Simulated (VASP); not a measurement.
HgTe, 2 atoms in the cell. It takes space group F-43m (No. 216, cubic). Conventional cell: a = 6.578 Å, b = 6.578 Å, c = 6.578 Å, α = 90.00°, β = 90.00°, γ = 90.00°. Within 3.8 Å of Hg (site symmetry -43m) lie 4 Te at 2.85 Å. Te (site symmetry -43m) has 4 Hg at 2.85 Å within 3.8 Å. 

* Program: VASP 6.6.1
* Task: single point
* Functional: PBE
* Potentials or basis: VASP PAW PBE potentials, release 64 (Hg, Te)
* Cutoff: 500 eV
* k mesh: 4 × 4 × 4
* Occupations: fermi-dirac, width 0.02 eV
* Spin: no spin polarisation
* Dipole correction: no
* Further INCAR settings: ALGO = Normal; EDIFF = 1e-06; NBANDS = 16

Potentials or basis: VASP PAW PBE potentials, release 64 (Hg, Te).

Launch:

```console
$ cat potpaw_PBE.64/Hg/POTCAR potpaw_PBE.64/Te/POTCAR > POTCAR
$ mpirun -np 1 vasp_std > vasp.out
```

Hardware: 1 thread of Intel(R) Xeon(R) Processor (Emerald Rapids), with other jobs on the host.

Question: Estimate the wall time of this run.

Answer: It took 8 s on 1 thread of Intel(R) Xeon(R) Processor (Emerald Rapids) (shared host), peak memory 0.2 GiB. Counts: scf iterations 13, k points 8.
